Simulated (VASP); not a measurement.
# AlN (P6_3mc) in VASP: single point with LDA

Aim: the single point of AlN with LDA.

Program: VASP 6.6.1. These are calculated values, not measurements. Logs are shortened: lines on timing, memory, paths and dates and some standing lists are left out, and cuts for length are marked.

### 1 The cell of the first run

The structure is hexagonal, space group P6_3mc (No. 186). Conventional cell: a = 3.059 Å, b = 3.059 Å, c = 4.971 Å, α = 90.00°, β = 90.00°, γ = 120.00°. Within 2.5 Å of Al (site symmetry 3m) lie 4 N at 1.87 to 1.89 Å. N (site symmetry 3m) has 4 Al at 1.87 to 1.89 Å within 2.5 Å.

### 2 Single point, LDA

The input, INCAR:

```
PREC = Accurate
ENCUT = 600
EDIFF = 1E-6
ISMEAR = 0
SIGMA = 0.02
LREAL = False
LASPH = True
NELM = 120
ALGO = Normal
ISIF = 2
LWAVE = False
LCHARG = True
GGA = CA
LELF = True
LVHAR = True
NBANDS = 16
GGA_COMPAT = False
```

The input, KPOINTS:

```
regular mesh
0
Gamma
  9 9 6
```

The input, POSCAR:

```
AlN
1.0
    3.0592956146      0.0000000000      0.0000000000
   -1.5296478073      2.6494277199      0.0000000000
    0.0000000000      0.0000000000      4.9711789546
Al N
2 2
Direct
    0.6666666667      0.3333333333      0.5004023236
    0.3333333333      0.6666666667      1.0004023236
    0.6666666667      0.3333333333      0.8795976764
    0.3333333333      0.6666666667      0.3795976764
```

Potentials or basis: VASP PAW LDA potentials, release 64 (Al, N).

On the command line:

```sh
$ cat potpaw_LDA.64/Al/POTCAR potpaw_LDA.64/N/POTCAR > POTCAR
$ mpirun -np 1 vasp_std > vasp.out
```

OUTCAR:

```text
PREC = Accurate
   ENCUT = 600
   EDIFF = 1E-6
   ISMEAR = 0
   LREAL = False
   LASPH = True
   NELM = 120
   ISIF = 2
   GGA = CA

 ion  position               nearest neighbor table
   1  0.667  0.333  0.500-   4 1.87   4 1.87   4 1.87   3 1.89   2 3.05   2 3.05   2 3.05   2 3.05
                             2 3.05   2 3.05
   2  0.333  0.667  0.000-   3 1.87   3 1.87   3 1.87   4 1.89   1 3.05   1 3.05   1 3.05   1 3.05
                             1 3.05   1 3.05
   3  0.667  0.333  0.880-   2 1.87   2 1.87   2 1.87   1 1.89
   4  0.333  0.667  0.380-   1 1.87   1 1.87   1 1.87   2 1.89

  LATTYP: Found a hexagonal cell.
 ALAT       =     3.0592956146
 C/A-ratio  =     1.6249423334

  Lattice vectors:

 A1 = (   3.0592956146,   0.0000000000,   0.0000000000)
 A2 = (  -1.5296478073,   2.6494277199,   0.0000000000)
 A3 = (   0.0000000000,   0.0000000000,   4.9711789546)

Analysis of symmetry for initial positions (statically):
=====================================================================
 Subroutine PRICEL returns:
 Original cell was already a primitive cell.

 Routine SETGRP: Setting up the symmetry group for a
 hexagonal supercell.

 Subroutine GETGRP returns: Found 12 space group operations
 (whereof  6 operations were pure point group operations)
 out of a pool of 24 trial point group operations.

The static configuration has the point symmetry C_3v.
 The point group associated with its full space group is C_6v.

Analysis of symmetry for dynamics (positions and initial velocities):
=====================================================================
 Subroutine PRICEL returns:
 Original cell was already a primitive cell.

 Routine SETGRP: Setting up the symmetry group for a
 hexagonal supercell.

 Subroutine GETGRP returns: Found 12 space group operations
 (whereof  6 operations were pure point group operations)
 out of a pool of 24 trial point group operations.

The dynamic configuration has the point symmetry C_3v.
 The point group associated with its full space group is C_6v.

 Subroutine INISYM returns: Found 12 space group operations
 (whereof  6 operations are pure point group operations),
 and found     1 'primitive' translations

----------------------------------------------------------------------------------------

                                     Primitive cell

  volume of cell :      40.2933

  direct lattice vectors                    reciprocal lattice vectors
     3.059295615  0.000000000  0.000000000     0.326872629  0.188720000  0.000000000
    -1.529647807  2.649427720  0.000000000     0.000000000  0.377440001  0.000000000
     0.000000000  0.000000000  4.971178955     0.000000000  0.000000000  0.201159526

  length of vectors
     3.059295615  3.059295615  4.971178955     0.377440001  0.377440001  0.201159526

  position of ions in fractional coordinates (direct lattice)
     0.666666667  0.333333333  0.500402324
     0.333333333  0.666666667  0.000402324
     0.666666667  0.333333333  0.879597676
     0.333333333  0.666666667  0.379597676

  ion indices of the primitive-cell ions
   primitive index   ion index
                 1           1
                 2           2
                 3           3
                 4           4

----------------------------------------------------------------------------------------

 KPOINTS: regular mesh

Automatic generation of k-mesh.
 Grid dimensions read from file:
 generate k-points for:    9    9    6

 Generating k-lattice:

  Cartesian coordinates                     Fractional coordinates (reciprocal lattice)
     0.036319181  0.020968889  0.000000000     0.111111111  0.000000000  0.000000000
     0.000000000  0.041937778  0.000000000     0.000000000  0.111111111  0.000000000
     0.000000000  0.000000000  0.033526588     0.000000000  0.000000000  0.166666667

  Length of vectors
     0.041937778  0.041937778  0.033526588

  Shift w.r.t. Gamma in fractional coordinates (k-lattice)
     0.000000000  0.000000000  0.000000000

 Subroutine IBZKPT returns following result:
 ===========================================

 Found     48 irreducible k-points:

 Following reciprocal coordinates:
            Coordinates               Weight
  0.000000  0.000000  0.000000      1.000000
  0.111111 -0.000000  0.000000      6.000000
  0.222222  0.000000  0.000000      6.000000
  0.333333  0.000000  0.000000      6.000000
  0.444444  0.000000  0.000000      6.000000
  0.111111  0.111111  0.000000      6.000000
[... 16 lines left out ...]
  0.333333  0.222222  0.166667     24.000000
  0.333333  0.333333  0.166667      4.000000
 [... further k-points ...]
   k-points           NKPTS =     48   k-points in BZ     NKDIM =     48   number of bands    NBANDS=     16
   number of dos      NEDOS =    301   number of ions     NIONS =      4
   total plane-waves  NPLWV =  23040
   dimension x,y,z NGX =    24 NGY =   24 NGZ =   40
   dimension x,y,z NGXF=    48 NGYF=   48 NGZF=   80
   ions per type =               2   2
   NGX,Y,Z   is equivalent  to a cutoff of  13.04, 13.04, 13.38 a.u.
   NGXF,Y,Z  is equivalent  to a cutoff of  26.08, 26.08, 26.75 a.u.
 SYSTEM =  unknown system
   PREC   = accura    normal or accurate (medium, high low for compatibility)
   ISTART =      0    job   : 0-new  1-cont  2-samecut
   ICHARG =      2    charge: 1-file 2-atom 10-const
   ISPIN  =      1    spin polarized calculation?
   LNONCOLLINEAR =      F non collinear calculations
   LSORBIT =      F    spin-orbit coupling
   LASPH  =      T    aspherical Exc in radial PAW
   ENCUT  =  600.0 eV  44.10 Ry    6.64 a.u.   6.11  6.11  9.93*2*pi/ulx,y,z
   NELM   =    120;   NELMIN=  2; NELMDL= -5     # of ELM steps
   EDIFF  = 0.1E-05   stopping-criterion for ELM
   LREAL  =      F    real-space projection
   EDIFFG = 0.1E-04   stopping-criterion for IOM
   NSW    =      0    number of steps for IOM
   IBRION =     -1    ionic relax: 0-MD 1-quasi-New 2-CG
   NFREE  =      0    steps in history (QN), initial steepest desc. (CG)
   ISIF   =      2    stress and relaxation
   ISYM   =      2    0-nonsym 1-usesym 2-fastsym
   POTIM  = 0.5000    time-step for ionic-motion
   TEBEG  =    0.0;   TEEND  =   0.0 temperature during run
   PSTRESS=    0.0 pullay stress
   NELECT =      16.0000    total number of electrons
   NUPDOWN=      -1.0000    fix difference up-down
   EMIN   =  10.00;   EMAX   =-10.00  energy-range for DOS
   EFERMI =   0.00;   METHOD = LEGACY
   ISMEAR =     0;   SIGMA  =   0.02  broadening in eV -4-tet -1-fermi 0-gaus
   EFERMI_NEDOS =   21; number of points for ismear=-14 and -15
   IALGO  =     38    algorithm
   IMIX   =      4    mixing-type and parameters
     AMIX     =   0.40;   BMIX     =  1.00
     AMIX_MAG =   1.60;   BMIX_MAG =  1.00
  volume/ion in A,a.u.               =      10.07        67.98
  Fermi-wavevector in a.u.,A,eV,Ry     =   1.203291  2.273889 19.699988  1.447908
  Thomas-Fermi vector in A             =   2.339048
   LORBIT       =      0    0 simple, 1 ext, 2 COOP (PROOUT), +10 PAW based schemes
   GGA     = CA    functional components
   LHFCALC =     F    Hartree Fock is set to
   AEXX    =    0.0000 exact exchange contribution
   IVDW    =     0    specifies the selected vdW correction
   LEPSILON=     F    determine dielectric tensor
   LRPA    =     F    only Hartree local field effects (RPA)
 non-spin polarized calculation
 Gauss-broadening in eV      SIGMA  =   0.02
  energy-cutoff  :      600.00
  volume of cell :       40.29
 maximum number of plane-waves:      1362
   NGX = 13   NGY = 13   NGZ = 19

 number of electron      15.9999996 magnetization

 Free energy of the ion-electron system (eV)
  ---------------------------------------------------
  ext. energy  EPLUGINS =         0.00000000
  ---------------------------------------------------
  free energy    TOTEN  =       -32.82836892 eV

  energy without entropy =      -32.82836892  energy(sigma->0) =      -32.82836892

 E-fermi :   6.3305     XC(G=0): -11.4033

 val. band max:        6.1483902378   @ k =   0.0000   0.0000   0.0000
 cond. band min:      10.7730684200   @ k =   0.0000   0.0000   0.0000
 fundamental gap:      4.6246781822
 Fermi energy:         6.3305454315

 k-point     1 :       0.0000    0.0000    0.0000
  band No.  band energies     occupation
      1      -9.0077      2.00000
      2      -6.7374      2.00000
      3      -0.0273      2.00000
      4       5.4346      2.00000
      5       5.4346      2.00000
      6       6.0560      2.00000
[... 8 lines left out ...]
     15      19.5995      0.00000
     16      19.5995      0.00000

 k-point     2 :       0.1111   -0.0000    0.0000
  band No.  band energies     occupation
      1      -8.8388      2.00000
      2      -6.6372      2.00000
      3       0.1684      2.00000
      4       4.6994      2.00000
      5       5.2273      2.00000
      6       5.3768      2.00000
[... 8 lines left out ...]
     15      19.3868      0.00000
     16      19.5574      0.00000

 k-point     3 :       0.2222    0.0000    0.0000
  band No.  band energies     occupation
      1      -8.3576      2.00000
      2      -6.3823      2.00000
      3       0.7373      2.00000
      4       3.1287      2.00000
      5       4.0783      2.00000
      6       4.8043      2.00000
[... 8 lines left out ...]
     15      18.5156      0.00000
     16      19.3913      0.00000

 k-point     4 :       0.3333    0.0000    0.0000
  band No.  band energies     occupation
      1      -7.6575      2.00000
      2      -6.1253      2.00000
      3       1.6039      2.00000
      4       1.6252      2.00000
      5       2.8276      2.00000
      6       4.4121      2.00000
[... 8 lines left out ...]
     15      18.4397      0.00000
     16      20.8879      0.00000

 k-point     5 :       0.4444    0.0000    0.0000
  band No.  band energies     occupation
      1      -6.9827      2.00000
      2      -6.0865      2.00000
      3       0.7222      2.00000
      4       2.0242      2.00000
      5       2.5569      2.00000
      6       4.1869      2.00000
[... 8 lines left out ...]
     15      19.0669      0.00000
     16      21.4906      0.00000

 k-point     6 :       0.1111    0.1111    0.0000
  band No.  band energies     occupation
      1      -8.5133      2.00000
      2      -6.4588      2.00000
      3       0.5511      2.00000
      4       3.8294      2.00000
      5       4.0586      2.00000
      6       5.1467      2.00000
[... 8 lines left out ...]
     15      18.9285      0.00000
     16      19.5351      0.00000
[... 267 lines left out ...]
 k-point    21 :       0.4444    0.1111    0.1667
  band No.  band energies     occupation
      1      -6.7175      2.00000
      2      -6.1394      2.00000
      3       0.5938      2.00000
      4       1.6479      2.00000
      5       3.1043      2.00000
      6       3.8887      2.00000
[... 8 lines left out ...]
     15      19.0788      0.00000
     16      21.4655      0.00000

 k-point    22 :       0.2222    0.2222    0.1667
  band No.  band energies     occupation
      1      -7.2128      2.00000
      2      -6.1273      2.00000
      3       1.5120      2.00000
      4       1.7720      2.00000
      5       3.0115      2.00000
      6       3.5378      2.00000
[... 8 lines left out ...]
     15      18.6355      0.00000
     16      21.4074      0.00000

 k-point    23 :       0.3333    0.2222    0.1667
  band No.  band energies     occupation
      1      -6.6342      2.00000
      2      -6.0999      2.00000
      3       1.0758      2.00000
      4       1.7970      2.00000
      5       2.6478      2.00000
      6       3.6388      2.00000
[... 8 lines left out ...]
     15      19.1966      0.00000
     16      21.2862      0.00000

 k-point    24 :       0.3333    0.3333    0.1667
  band No.  band energies     occupation
      1      -6.2585      2.00000
      2      -6.2585      2.00000
      3       1.3502      2.00000
      4       1.9720      2.00000
      5       1.9720      2.00000
      6       3.3856      2.00000
[... 8 lines left out ...]
     15      19.4540      0.00000
     16      21.6547      0.00000

 [... further k-points ...]

------------------------ aborting loop because EDIFF is reached ----------------------------------------

  FORCE on cell =-STRESS in cart. coord.  units (eV):
  Direction    XX          YY          ZZ          XY          YZ          ZX
  --------------------------------------------------------------------------------------
  -------------------------------------------------------------------------------------
  Total        1.3299506      1.3299506      0.1272104      0.0000000     -0.0000000      0.0000000
  in kB       52.8826470     52.8826470      5.0582486      0.0000000     -0.0000000      0.0000000
  external PRESSURE =      36.9411809 kB  Pullay stress =       0.0000000 kB

 VOLUME and BASIS-vectors are now :
 -----------------------------------------------------------------------------
  energy-cutoff  :      600.00
  volume of cell :       40.29
      direct lattice vectors                 reciprocal lattice vectors
     3.059295615  0.000000000  0.000000000     0.326872629  0.188720000  0.000000000
    -1.529647807  2.649427720  0.000000000     0.000000000  0.377440001  0.000000000
     0.000000000  0.000000000  4.971178955     0.000000000  0.000000000  0.201159526

 POSITION                                       TOTAL-FORCE (eV/Angst)
 -----------------------------------------------------------------------------------
      1.52965      0.88314      2.48759        -0.000000     -0.000000      0.005490
     -0.00000      1.76629      0.00200         0.000000     -0.000000      0.005490
      1.52965      0.88314      4.37264        -0.000000      0.000000     -0.005490
     -0.00000      1.76629      1.88705         0.000000     -0.000000     -0.005490
 -----------------------------------------------------------------------------------
    total drift:                               -0.000000     -0.000000     -0.000507

  FREE ENERGIE OF THE ION-ELECTRON SYSTEM (eV)
  ---------------------------------------------------
  free  energy   TOTEN  =       -32.8283689199 eV

  energy  without entropy=      -32.8283689199  energy(sigma->0) =      -32.82836892
```

Wall time 13 s (1 thread of Intel Xeon 8481C, shared host); peak memory 0.15 GiB.

What came out:

```
Free energy            : -32.8284 eV
Pressure               : 3.7 GPa
Largest force          : 0.005 eV/Å
Band gap on the k mesh : 4.62 eV
```

Forces on the atoms (eV/Å):
```
Al   0.000  0.000  0.005
Al   0.000  0.000  0.005
N    0.000  0.000 -0.005
N    0.000  0.000 -0.005
```

Stress tensor (GPa, compression positive):
```
5.29 0.00 0.00
0.00 5.29 0.00
0.00 0.00 0.51
```

Caveat: the cell stands under pressure. A k mesh can miss the band edges.
